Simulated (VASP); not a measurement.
# MnS (P6_3mc) in VASP: settings compared, part 2 of 2

VASP 6.6.1. The steps go on from the part before.

**6. Single point, LDA, collinear spin, ferromagnetic start**

Contents of INCAR:

```
PREC = Accurate
ENCUT = 520
EDIFF = 1E-6
ISMEAR = -1
SIGMA = 0.05
LREAL = F
LASPH = T
NELM = 150
ALGO = Normal
ISIF = 2
LWAVE = F
LCHARG = T
ISPIN = 2
MAGMOM = 4 4 0 0
LORBIT = 11
LMAXMIX = 4
LELF = T
LVHAR = T
NBANDS = 31
```

Contents of KPOINTS:

```
regular mesh
0
Gamma
  8 8 4
```

Contents of POSCAR:

```
MnS
1.0
    3.9535769233      0.0000000000      0.0000000000
   -1.9767884617      3.4238980514      0.0000000000
    0.0000000000      0.0000000000      6.3425288600
Mn S
2 2
Direct
    0.6666666667      0.3333333333      0.4988446700
    0.3333333333      0.6666666667      0.9988446700
    0.3333333333      0.6666666667      0.6261543000
    0.6666666667      0.3333333333      0.1261543000
```

Potentials or basis: VASP PAW LDA potentials, release 64 (Mn_pv, S).

Started as:

```console
cat potpaw_LDA.64/Mn_pv/POTCAR potpaw_LDA.64/S/POTCAR > POTCAR
mpirun -np 1 vasp_std > vasp.out
```

It took 2.7 min on 1 thread of Oxide Virtual Turin-like, shared host; peak memory 0.21 GiB.

The run converged. Its results:

* Free energy: -29.7111 eV
* Pressure: -4.7 GPa
* Largest force: 0.241 eV/Å
* Net moment: 9.47 μB per cell
* Site moments: Mn +4.14; S +0.09 μB
* Valence electrons inside the program's atomic spheres: Mn 11.43; S 3.73

Forces in eV/Å, atoms in the order of the input:
```
Mn   0.000  0.000  0.241
Mn   0.000  0.000  0.241
S    0.000  0.000 -0.241
S    0.000  0.000 -0.241
```

Stress tensor (GPa, compression positive):
```
-5.46  0.00  0.00
 0.00 -5.46  0.00
 0.00  0.00 -3.22
```

Levels at points of the mesh, in eV from the Fermi level:
Spin up:
```
           k point  band 20  band 21  band 22  band 23  band 24  band 25  band 26  band 27  band 28  band 29
(0.00, 0.00, 0.00)    -0.52    -0.52     0.50     0.57     0.57     1.23     2.89     5.91     5.91     6.40
(0.50, 0.00, 0.00)    -2.36    -2.00    -1.93    -0.84    -0.43     3.65     3.82     4.55     6.40     6.64
(0.00, 0.00, 0.50)    -1.24    -0.01    -0.01    -0.01    -0.01     2.81     2.81     5.91     5.91     6.25
(0.50, 0.00, 0.50)    -2.50    -1.16    -1.16    -1.03    -1.03     3.23     3.23     5.30     5.30     7.68
```
Spin down:
```
           k point  band 10  band 11  band 12  band 13  band 14  band 15  band 16  band 17  band 18  band 19
(0.00, 0.00, 0.00)    -3.23    -3.22    -3.22    -3.18    -3.18     0.35     0.35     0.68     0.83     0.83
(0.50, 0.00, 0.00)    -4.56    -3.97    -3.36    -3.26    -3.16    -0.06     0.12     0.59     0.75     0.81
(0.00, 0.00, 0.50)    -4.35    -3.21    -3.21    -3.21    -3.21     0.66     0.66     0.66     0.66     1.69
(0.50, 0.00, 0.50)    -5.13    -3.31    -3.31    -3.21    -3.21     0.42     0.42     0.74     0.74     0.84
```

Caveat: semilocal functionals often make such compounds metallic where correlation or magnetic order opens a gap, which also shifts bond lengths; only a ferromagnetic start was run, and an antiferromagnetic order may lie lower in energy. With open d or f shells a metallic result of LDA can be an artefact of self-interaction; +U or a hybrid may open a gap.

**7. Single point, PBE, collinear spin, ferromagnetic start**

This run uses another cell than the first one, of 22.49 Å³/atom, 1.048 times its volume.

Contents of INCAR:

```
SYSTEM = MnS
PREC = Accurate
ENCUT = 520
EDIFF = 1E-7
ISMEAR = -1
SIGMA = 0.05
LREAL = .False.
LASPH = .True.
NELM = 150
ALGO = Normal
ISIF = 2
LWAVE = .False.
LCHARG = .True.
ISPIN = 2
MAGMOM = 4 4 0 0
LORBIT = 11
LMAXMIX = 4
GGA = PE
LELF = .True.
LVHAR = .True.
NBANDS = 31
```

Contents of KPOINTS:

```
regular mesh
0
Gamma
  8 8 4
  0 0 0
```

Contents of POSCAR:

```
MnS
1.0
    4.0081826918      0.0000000000      0.0000000000
   -2.0040913459      3.4711880341      0.0000000000
    0.0000000000      0.0000000000      6.4659020895
Mn S
2 2
Direct
    0.6666666667      0.3333333333      0.5019788553
    0.3333333333      0.6666666667      1.0019788553
    0.3333333333      0.6666666667      0.6230201147
    0.6666666667      0.3333333333      0.1230201147
```

Potentials or basis: VASP PAW PBE potentials, release 64 (Mn_pv, S).

Started as:

```console
cat potpaw_PBE.64/Mn_pv/POTCAR potpaw_PBE.64/S/POTCAR > POTCAR
mpirun -np 1 vasp_std > vasp.out
```

Run time: 3.9 min. Hardware: 1 thread of Oxide Virtual Turin-like, shared host; peak memory 0.27 GiB.

The run converged. Its results:

- Free energy: -28.1999 eV
- Pressure: 0.0 GPa
- Band gap on the k mesh: zero (filled and empty bands overlap)
- Net moment: 9.96 μB per cell
- Site moments: Mn +4.37; S +0.10 μB
- Valence electrons inside the program's atomic spheres: Mn 11.35; S 3.76

Levels at points of the mesh, in eV from the Fermi level:
Spin up:
| k point | band 22 | band 23 | band 24 | band 25 | band 26 | band 27 |
| --- | --- | --- | --- | --- | --- | --- |
| (0.00, 0.00, 0.00) | -0.04 | 0.09 | 0.09 | 0.90 | 2.53 | 5.63 |
| (0.50, 0.00, 0.00) | -2.27 | -1.29 | -0.92 | 3.38 | 3.48 | 4.24 |
| (0.00, 0.00, 0.50) | -0.41 | -0.41 | -0.41 | 2.49 | 2.49 | 5.50 |
| (0.50, 0.00, 0.50) | -1.58 | -1.46 | -1.46 | 2.96 | 2.96 | 4.90 |
Spin down:
```csv
k point,band 10,band 11,band 12,band 13,band 14,band 15,band 16,band 17,band 18,band 19
"(0.00, 0.00, 0.00)",-3.29,-3.29,-3.27,-3.27,-3.18,0.57,0.57,0.92,1.02,1.02
"(0.50, 0.00, 0.00)",-4.54,-3.96,-3.38,-3.36,-3.20,0.13,0.37,0.71,0.89,0.94
"(0.00, 0.00, 0.50)",-4.28,-3.29,-3.29,-3.29,-3.29,0.85,0.85,0.85,0.85,1.76
"(0.50, 0.00, 0.50)",-5.06,-3.33,-3.33,-3.29,-3.29,0.58,0.58,0.91,0.91,1.00
```

Caveat: semilocal functionals often make such compounds metallic where correlation or magnetic order opens a gap, which also shifts bond lengths; only a ferromagnetic start was run, and an antiferromagnetic order may lie lower in energy. With open d or f shells a metallic result of PBE can be an artefact of self-interaction; +U or a hybrid may open a gap.

**8. Overview**

| level | potentials or basis | cell | k mesh | grid for exact exchange (PRECFOCK) | share of exact exchange | screening parameter | gap on the mesh (eV) | pressure (GPa) | moment (μB) | largest force (eV/Å) |
| --- | --- | --- | --- | --- | --- | --- | --- | --- | --- | --- |
| PBE-based screened hybrid | VASP PAW PBE potentials, release 64 (Mn_pv, S) | a = 3.954, b = 3.954, c = 6.343 Å, angles 90.0, 90.0, 120.0°, 4 atoms | 4 × 4 × 2 | Normal | 0.25 | 0.6 1/Å | 1.24 | 5.1 | 10.00 | 0.33 |
| BLYP | VASP PAW PBE potentials, release 64 (Mn_pv, S) | a = 4.071, b = 4.071, c = 6.591 Å, angles 90.0, 90.0, 120.0°, 4 atoms | 8 × 8 × 4 | - | - | - | - | 0.0 | 9.97 | - |
| PBE | VASP PAW PBE potentials, release 64 (Mn_pv, S) | a = 3.954, b = 3.954, c = 6.343 Å, angles 90.0, 90.0, 120.0°, 4 atoms | 8 × 8 × 4 | - | - | - | none | 2.8 | 9.86 | 0.29 |
| LDA | VASP PAW LDA potentials, release 64 (Mn_pv, S) | a = 3.954, b = 3.954, c = 6.343 Å, angles 90.0, 90.0, 120.0°, 4 atoms | 8 × 8 × 4 | - | - | - | none | -4.7 | 9.47 | 0.24 |
| PBE | VASP PAW PBE potentials, release 64 (Mn_pv, S) | a = 4.008, b = 4.008, c = 6.466 Å, angles 90.0, 90.0, 120.0°, 4 atoms | 8 × 8 × 4 | - | - | - | none | 0.0 | 9.96 | - |

Alike in all rows: task single point; spin collinear, ferromagnetic start; cutoff (eV) 520; smearing fermi-dirac 0.05 eV.

Caveats: some runs use coarse meshes; only a ferromagnetic start was run, and an antiferromagnetic order may lie lower in energy; semilocal functionals often make such compounds metallic where correlation or magnetic order opens a gap, which also shifts bond lengths (some runs); the PAW data sets were made with another functional, which shifts forces and pressure a little (some runs).

Absolute energies hang on the potentials; compare differences alone.
